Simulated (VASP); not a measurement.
# CeTe (Pm-3m) in VASP: single point with LDA

Aim: the single point of CeTe with LDA.

Program: VASP 6.6.1. These are calculated values, not measurements. Logs are shortened: lines on timing, memory, paths and dates and some standing lists are left out, and cuts for length are marked.

## Step 1: The cell of the first run

The structure is cubic, space group Pm-3m (No. 221). The conventional cell has a = 3.861 Å, b = 3.861 Å, c = 3.861 Å, α = 90.00°, β = 90.00°, γ = 90.00°. Ce (site symmetry m-3m) has 8 Te at 3.34 Å and 6 Ce at 3.86 Å within 4.4 Å. Te (site symmetry m-3m) has 8 Ce at 3.34 Å and 6 Te at 3.86 Å within 4.4 Å.

## Step 2: Single point, LDA, collinear spin, ferromagnetic start

Input file INCAR:

```
SYSTEM = CeTe
PREC = Accurate
ENCUT = 500
EDIFF = 1E-6
ISMEAR = -1
SIGMA = 0.1
LREAL = .False.
LASPH = .True.
NELM = 200
ALGO = Normal
ISIF = 2
LWAVE = .False.
LCHARG = .True.
ISPIN = 2
MAGMOM = 0.7 0
LORBIT = 11
LMAXMIX = 6
GGA = CA
LELF = .True.
LVHAR = .True.
NBANDS = 20
GGA_COMPAT = .False.
```

Input file KPOINTS:

```
regular mesh
0
Gamma
  8 8 8
  0 0 0
```

Input file POSCAR:

```
CeTe
1.0
    3.8609390000      0.0000000000      0.0000000000
    0.0000000000      3.8609390000      0.0000000000
    0.0000000000      0.0000000000      3.8609390000
Ce Te
1 1
Direct
    0.0000000000      0.0000000000      0.0000000000
    0.5000000000      0.5000000000      0.5000000000
```

Potentials or basis: VASP PAW LDA potentials, release 64 (Ce, Te).

Command:

```sh
> cat potpaw_LDA.64/Ce/POTCAR potpaw_LDA.64/Te/POTCAR > POTCAR
> mpirun -np 1 vasp_std > vasp.out
```

OUTCAR:

```text
SYSTEM = CeTe
   PREC = Accurate
   ENCUT = 500
   EDIFF = 1E-6
   ISMEAR = -1
   LREAL = .False.
   LASPH = .True.
   NELM = 200
   ISIF = 2
   ISPIN = 2
   LORBIT = 11
   GGA = CA

 ion  position               nearest neighbor table
   1  0.000  0.000  0.000-   2 3.34   2 3.34   2 3.34   2 3.34   2 3.34   2 3.34   2 3.34   2 3.34

   2  0.500  0.500  0.500-   1 3.34   1 3.34   1 3.34   1 3.34   1 3.34   1 3.34   1 3.34   1 3.34

  LATTYP: Found a simple cubic cell.
 ALAT       =     3.8609390000

  Lattice vectors:

 A1 = (   3.8609390000,   0.0000000000,   0.0000000000)
 A2 = (   0.0000000000,   3.8609390000,   0.0000000000)
 A3 = (   0.0000000000,   0.0000000000,   3.8609390000)

Analysis of symmetry for initial positions (statically):
=====================================================================
 Subroutine PRICEL returns:
 Original cell was already a primitive cell.

 Routine SETGRP: Setting up the symmetry group for a
 simple cubic supercell.

 Subroutine GETGRP returns: Found 48 space group operations
 (whereof 48 operations were pure point group operations)
 out of a pool of 48 trial point group operations.

The static configuration has the point symmetry O_h .

Analysis of symmetry for dynamics (positions and initial velocities):
=====================================================================
 Subroutine PRICEL returns:
 Original cell was already a primitive cell.

 Routine SETGRP: Setting up the symmetry group for a
 simple cubic supercell.

 Subroutine GETGRP returns: Found 48 space group operations
 (whereof 48 operations were pure point group operations)
 out of a pool of 48 trial point group operations.

The dynamic configuration has the point symmetry O_h .

Analysis of structural, dynamic, and magnetic symmetry:
=====================================================================
 Subroutine PRICEL returns:
 Original cell was already a primitive cell.

 Routine SETGRP: Setting up the symmetry group for a
 simple cubic supercell.

 Subroutine GETGRP returns: Found 48 space group operations
 (whereof 48 operations were pure point group operations)
 out of a pool of 48 trial point group operations.

The overall configuration has the point symmetry O_h .

 Subroutine INISYM returns: Found 48 space group operations
 (whereof 48 operations are pure point group operations),
 and found     1 'primitive' translations

----------------------------------------------------------------------------------------

                                     Primitive cell

  volume of cell :      57.5544

  direct lattice vectors                    reciprocal lattice vectors
     3.860939000  0.000000000  0.000000000     0.259004351  0.000000000  0.000000000
     0.000000000  3.860939000  0.000000000     0.000000000  0.259004351  0.000000000
     0.000000000  0.000000000  3.860939000     0.000000000  0.000000000  0.259004351

  length of vectors
     3.860939000  3.860939000  3.860939000     0.259004351  0.259004351  0.259004351

  position of ions in fractional coordinates (direct lattice)
     0.000000000  0.000000000  0.000000000
     0.500000000  0.500000000  0.500000000

  ion indices of the primitive-cell ions
   primitive index   ion index
                 1           1
                 2           2

----------------------------------------------------------------------------------------

 KPOINTS: regular mesh

Automatic generation of k-mesh.
 Grid dimensions read from file:
 generate k-points for:    8    8    8

 Generating k-lattice:

  Cartesian coordinates                     Fractional coordinates (reciprocal lattice)
     0.032375544  0.000000000  0.000000000     0.125000000  0.000000000  0.000000000
     0.000000000  0.032375544  0.000000000     0.000000000  0.125000000  0.000000000
     0.000000000  0.000000000  0.032375544     0.000000000  0.000000000  0.125000000

  Length of vectors
     0.032375544  0.032375544  0.032375544

  Shift w.r.t. Gamma in fractional coordinates (k-lattice)
     0.000000000  0.000000000  0.000000000

 Subroutine IBZKPT returns following result:
 ===========================================

 Found     35 irreducible k-points:

 Following reciprocal coordinates:
            Coordinates               Weight
  0.000000  0.000000  0.000000      1.000000
  0.125000  0.000000  0.000000      6.000000
  0.250000  0.000000  0.000000      6.000000
  0.375000  0.000000  0.000000      6.000000
  0.500000  0.000000  0.000000      3.000000
  0.125000  0.125000  0.000000     12.000000
[... 16 lines left out ...]
  0.375000  0.375000  0.125000     24.000000
  0.500000  0.375000  0.125000     24.000000
 [... further k-points ...]
   k-points           NKPTS =     35   k-points in BZ     NKDIM =     35   number of bands    NBANDS=     20
   number of dos      NEDOS =    301   number of ions     NIONS =      2
   total plane-waves  NPLWV =  21952
   dimension x,y,z NGX =    28 NGY =   28 NGZ =   28
   dimension x,y,z NGXF=    56 NGYF=   56 NGZF=   56
   ions per type =               1   1
   NGX,Y,Z   is equivalent  to a cutoff of  12.06, 12.06, 12.06 a.u.
   NGXF,Y,Z  is equivalent  to a cutoff of  24.11, 24.11, 24.11 a.u.
 SYSTEM =  CeTe
   PREC   = accura    normal or accurate (medium, high low for compatibility)
   ISTART =      0    job   : 0-new  1-cont  2-samecut
   ICHARG =      2    charge: 1-file 2-atom 10-const
   ISPIN  =      2    spin polarized calculation?
   LNONCOLLINEAR =      F non collinear calculations
   LSORBIT =      F    spin-orbit coupling
   LASPH  =      T    aspherical Exc in radial PAW
   ENCUT  =  500.0 eV  36.75 Ry    6.06 a.u.   7.04  7.04  7.04*2*pi/ulx,y,z
   NELM   =    200;   NELMIN=  2; NELMDL= -5     # of ELM steps
   EDIFF  = 0.1E-05   stopping-criterion for ELM
   LREAL  =      F    real-space projection
   EDIFFG = 0.1E-04   stopping-criterion for IOM
   NSW    =      0    number of steps for IOM
   IBRION =     -1    ionic relax: 0-MD 1-quasi-New 2-CG
   NFREE  =      0    steps in history (QN), initial steepest desc. (CG)
   ISIF   =      2    stress and relaxation
   ISYM   =      2    0-nonsym 1-usesym 2-fastsym
   POTIM  = 0.5000    time-step for ionic-motion
   TEBEG  =    0.0;   TEEND  =   0.0 temperature during run
   PSTRESS=    0.0 pullay stress
   NELECT =      18.0000    total number of electrons
   NUPDOWN=      -1.0000    fix difference up-down
   EMIN   =  10.00;   EMAX   =-10.00  energy-range for DOS
   EFERMI =   0.00;   METHOD = LEGACY
   ISMEAR =    -1;   SIGMA  =   0.10  broadening in eV -4-tet -1-fermi 0-gaus
   EFERMI_NEDOS =   21; number of points for ismear=-14 and -15
   IALGO  =     38    algorithm
   IMIX   =      4    mixing-type and parameters
     AMIX     =   0.40;   BMIX     =  1.00
     AMIX_MAG =   1.60;   BMIX_MAG =  1.00
  volume/ion in A,a.u.               =      28.78       194.20
  Fermi-wavevector in a.u.,A,eV,Ry     =   1.111235  2.099930 16.801073  1.234844
  Thomas-Fermi vector in A             =   2.247796
   LORBIT       =     11    0 simple, 1 ext, 2 COOP (PROOUT), +10 PAW based schemes
   GGA     = CA    functional components
   LHFCALC =     F    Hartree Fock is set to
   AEXX    =    0.0000 exact exchange contribution
   IVDW    =     0    specifies the selected vdW correction
   LEPSILON=     F    determine dielectric tensor
   LRPA    =     F    only Hartree local field effects (RPA)
 spin polarized calculation
  energy-cutoff  :      500.00
  volume of cell :       57.55
 maximum number of plane-waves:      1492
   NGX = 15   NGY = 15   NGZ = 15

 number of electron      18.0000000 magnetization      -0.0417304

 number of electron      17.9999999 magnetization       1.2321863

 Free energy of the ion-electron system (eV)
  ---------------------------------------------------
  ext. energy  EPLUGINS =         0.00000000
  ---------------------------------------------------
  free energy    TOTEN  =       -13.13912077 eV

  energy without entropy =      -12.87095853  energy(sigma->0) =      -13.00503965

 E-fermi :   8.5067     XC(G=0): -10.5976

 val. band max:        8.5009953866   @ k =   0.3750   0.0000   0.0000
 cond. band min:       8.5239263743   @ k =   0.2500   0.2500   0.0000
 fundamental gap:      0.0229309877
 Fermi energy:         8.5066619174

 spin component 1

 k-point     1 :       0.0000    0.0000    0.0000
  band No.  band energies     occupation
      1     -26.2962      1.00000
      2      -8.9938      1.00000
      3      -8.9938      1.00000
      4      -8.9938      1.00000
      5      -3.9247      1.00000
      6       6.9605      1.00000
[... 12 lines left out ...]
     19      11.7009      0.00000
     20      11.7009      0.00000

 k-point     2 :       0.1250    0.0000    0.0000
  band No.  band energies     occupation
      1     -26.2905      1.00000
      2      -9.1084      1.00000
      3      -8.9834      1.00000
      4      -8.9834      1.00000
      5      -3.7584      1.00000
      6       5.8597      1.00000
[... 12 lines left out ...]
     19      11.7641      0.00000
     20      11.9388      0.00000

 k-point     3 :       0.2500    0.0000    0.0000
  band No.  band energies     occupation
      1     -26.2761      1.00000
      2      -9.3653      1.00000
      3      -8.9581      1.00000
      4      -8.9581      1.00000
      5      -3.3454      1.00000
      6       4.4479      1.00000
[... 12 lines left out ...]
     19      12.5046      0.00000
     20      12.5046      0.00000

 k-point     4 :       0.3750    0.0000    0.0000
  band No.  band energies     occupation
      1     -26.2619      1.00000
      2      -9.6001      1.00000
      3      -8.9325      1.00000
      4      -8.9325      1.00000
      5      -2.8930      1.00000
      6       3.3314      1.00000
[... 429 lines left out ...]
 k-point    23 :       0.3750    0.3750    0.1250
  band No.  band energies     occupation
      1     -26.2234      1.00000
      2      -9.4362      1.00000
      3      -9.3969      1.00000
      4      -8.9665      1.00000
      5      -2.8208      1.00000
      6       4.3010      1.00000
[... 12 lines left out ...]
     19      12.2485      0.00000
     20      12.7897      0.00000

 k-point    24 :       0.5000    0.3750    0.1250
  band No.  band energies     occupation
      1     -26.2177      1.00000
      2      -9.4945      1.00000
      3      -9.3886      1.00000
      4      -8.9570      1.00000
      5      -2.8155      1.00000
      6       4.3057      1.00000
[... 12 lines left out ...]
     19      12.0921      0.00000
     20      13.1997      0.00000

 [... further k-points ...]

 spin component 2

 k-point     1 :       0.0000    0.0000    0.0000
  band No.  band energies     occupation
      1     -25.8360      1.00000
      2      -8.6026      1.00000
      3      -8.6026      1.00000
      4      -8.6026      1.00000
      5      -3.9001      1.00000
      6       7.0687      1.00000
[... 12 lines left out ...]
     19      11.9248      0.00000
     20      11.9248      0.00000

 k-point     2 :       0.1250    0.0000    0.0000
  band No.  band energies     occupation
      1     -25.8302      1.00000
      2      -8.7233      1.00000
      3      -8.5918      1.00000
      4      -8.5918      1.00000
      5      -3.7298      1.00000
      6       5.9721      1.00000
[... 12 lines left out ...]
     19      11.9796      0.00000
     20      12.1586      0.00000

 k-point     3 :       0.2500    0.0000    0.0000
  band No.  band energies     occupation
      1     -25.8154      1.00000
      2      -8.9918      1.00000
      3      -8.5653      1.00000
      4      -8.5653      1.00000
      5      -3.3103      1.00000
      6       4.5492      1.00000
[... 12 lines left out ...]
     19      12.7093      0.00000
     20      12.7093      0.00000

 k-point     4 :       0.3750    0.0000    0.0000
  band No.  band energies     occupation
      1     -25.8008      1.00000
      2      -9.2352      1.00000
      3      -8.5385      1.00000
      4      -8.5385      1.00000
      5      -2.8552      1.00000
      6       3.4327      1.00000
[... 429 lines left out ...]
 k-point    23 :       0.3750    0.3750    0.1250
  band No.  band energies     occupation
      1     -25.7614      1.00000
      2      -9.0567      1.00000
      3      -9.0125      1.00000
      4      -8.5722      1.00000
      5      -2.8059      1.00000
      6       4.3839      1.00000
[... 12 lines left out ...]
     19      12.4314      0.00000
     20      13.1197      0.00000

 k-point    24 :       0.5000    0.3750    0.1250
  band No.  band energies     occupation
      1     -25.7555      1.00000
      2      -9.1143      1.00000
      3      -9.0039      1.00000
      4      -8.5623      1.00000
      5      -2.8047      1.00000
      6       4.3868      1.00000
[... 12 lines left out ...]
     19      12.2570      0.00000
     20      13.5342      0.00000

 [... further k-points ...]
[... 5 lines left out ...]
  --------------------------------------------------------------------------------------
  -------------------------------------------------------------------------------------
  Total       -1.5575551     -1.5575551     -1.5575551     -0.0000000     -0.0000000     -0.0000000
  in kB      -43.3585917    -43.3585917    -43.3585917     -0.0000000     -0.0000000     -0.0000000
  external PRESSURE =     -43.3585917 kB  Pullay stress =       0.0000000 kB

 VOLUME and BASIS-vectors are now :
 -----------------------------------------------------------------------------
  energy-cutoff  :      500.00
  volume of cell :       57.55
      direct lattice vectors                 reciprocal lattice vectors
     3.860939000  0.000000000  0.000000000     0.259004351  0.000000000  0.000000000
     0.000000000  3.860939000  0.000000000     0.000000000  0.259004351  0.000000000
     0.000000000  0.000000000  3.860939000     0.000000000  0.000000000  0.259004351

 POSITION                                       TOTAL-FORCE (eV/Angst)
 -----------------------------------------------------------------------------------
      0.00000      0.00000      0.00000         0.000000      0.000000      0.000000
      1.93047      1.93047      1.93047         0.000000      0.000000      0.000000
 -----------------------------------------------------------------------------------
    total drift:                               -0.000000      0.000000     -0.000000

  FREE ENERGIE OF THE ION-ELECTRON SYSTEM (eV)
  ---------------------------------------------------
  free  energy   TOTEN  =       -13.1391207705 eV

  energy  without entropy=      -12.8709585324  energy(sigma->0) =      -13.00503965

 total charge

# of ion       s       p       d       f       tot
--------------------------------------------------
    1        2.036   5.660   0.819   1.141   9.656
    2        1.351   2.089   0.034   0.000   3.474
--------------------------------------------------
tot          3.387   7.749   0.853   1.141  13.130

 magnetization (x)

# of ion       s       p       d       f       tot
--------------------------------------------------
    1        0.004   0.002   0.128   0.922   1.056
    2       -0.003  -0.025   0.005   0.000  -0.022
--------------------------------------------------
tot          0.001  -0.023   0.133   0.922   1.034
```

It took 76 s on 1 thread of Intel Xeon (Emerald Rapids), shared host; peak memory 0.21 GiB.

What came out:

```yaml
Free_energy: -13.1391 eV
Pressure: -4.3 GPa
Net_moment: 1.23 μB per cell
Site_moments: Ce +1.06; Te -0.02 μB
Valence_electrons_inside_the_program's_atomic_spheres: Ce 9.66; Te 3.47
```

Caveat: the magnetic or orbital state may not be the lowest; the cell stands under tension; spin-orbit coupling is left out, which moves the levels of the heavy elements; semilocal functionals describe open f shells poorly, which spoils levels, moments and volumes. The state reached can hang on the start; a lower one may exist.
